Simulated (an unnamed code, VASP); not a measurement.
Ca3B in VASP and in the unnamed code

The input INCAR:

```
SYSTEM = Ca3B
PREC = Accurate ; ENCUT = 520
EDIFF = 1E-7 ; ISMEAR = 0
SIGMA = 0.1 ; LREAL = .False.
LASPH = .True. ; NELM = 100
ALGO = Fast ; ISIF = 2
LWAVE = .False. ; LCHARG = .False.
GGA = PS ; NBANDS = 43
```

File KPOINTS:

```
Automatic mesh
0
Gamma
  6 6 8
  0 0 0
```

POSCAR

```
Ca3B
1.0
    7.1142112572      0.0000000000      0.0000000000
   -3.5571056286      6.1610876767      0.0000000000
    0.0000000000      0.0000000000      5.3711705340
Ca B
6 2
Direct
    0.1763273550      0.3526547100      0.2500000000
    0.6473452900      0.8236726450      0.2500000000
    0.1763273550      0.8236726450      0.2500000000
    0.8236726450      0.6473452900      0.7500000000
    0.3526547100      0.1763273550      0.7500000000
    0.8236726450      0.1763273550      0.7500000000
    0.3333333333      0.6666666667      0.7500000000
    0.6666666667      0.3333333333      0.2500000000
```

Input for the unnamed code:

```yaml
crystal:
  lattice:
    - [7.1142112572, 0.0, 0.0]
    - [-3.5571056286, 6.1610876767, 0.0]
    - [0.0, 0.0, 5.371170534]
  atoms:
    - { symbol: Ca, position: [0.176327355, 0.35265471, 0.25] }
    - { symbol: Ca, position: [0.64734529, 0.823672645, 0.25] }
    - { symbol: Ca, position: [0.176327355, 0.823672645, 0.25] }
    - { symbol: Ca, position: [0.823672645, 0.64734529, 0.75] }
    - { symbol: Ca, position: [0.35265471, 0.176327355, 0.75] }
    - { symbol: Ca, position: [0.823672645, 0.176327355, 0.75] }
    - { symbol: B, position: [0.3333333333, 0.6666666667, 0.75] }
    - { symbol: B, position: [0.6666666667, 0.3333333333, 0.25] }
basis:
  ecutwfc: 420
kpoints:
  mp_grid: { grid: [6, 6, 8] }
hamiltonian:
  xc: pbesol
scf:
  occupations: { method: gaussian, width: 0.1 }
output:
  forces: true
  stress: true
  eigenvalues: true
```

Alike in both runs: task single point; functional PBEsol; k mesh 6 × 6 × 8; occupations gaussian, width 0.1 eV; no spin polarisation.

|  | VASP | unnamed code |
| --- | --- | --- |
| version | VASP 6.6.1 | unnamed code |
| potentials or method | VASP PAW PBE potentials, release 64 (Ca_sv, B), cutoff 520 eV | scalar-relativistic, plane waves, PAW |
| valence electrons in the cell | 66 | 66 |

|  | VASP | unnamed code | unnamed code less VASP |
| --- | --- | --- | --- |
| gap on the k mesh at the Fermi level (eV) | none | none | - |
| pressure (GPa) | -4.3 | -4.4 | -0.02 |
| traceless stress, the component that is largest in VASP (GPa) | -1.31 | -1.32 | -0.004 |
| rms of the force components (eV/Å) | 0.191 | 0.191 | -0.0001 |

VASP's potentials were made for PBE, not for PBEsol. Atom by atom the forces differ by 0.000 eV/Å (rms over components). A gap of «none» marks a metal or a gap that the smearing closes.

Time and hardware:

- unnamed code: 10 s of wall time on 1 thread (processor not recorded), started by `dft run input.yaml --threads 1 --pin off --max-ram 2560MiB --backend cpu --events-out ev --progress --plain --runs-dir out`.

Each time is that of a single run on a host shared with other jobs, which can slow it. A time includes anything else that the run computed. The unnamed code was a development build.
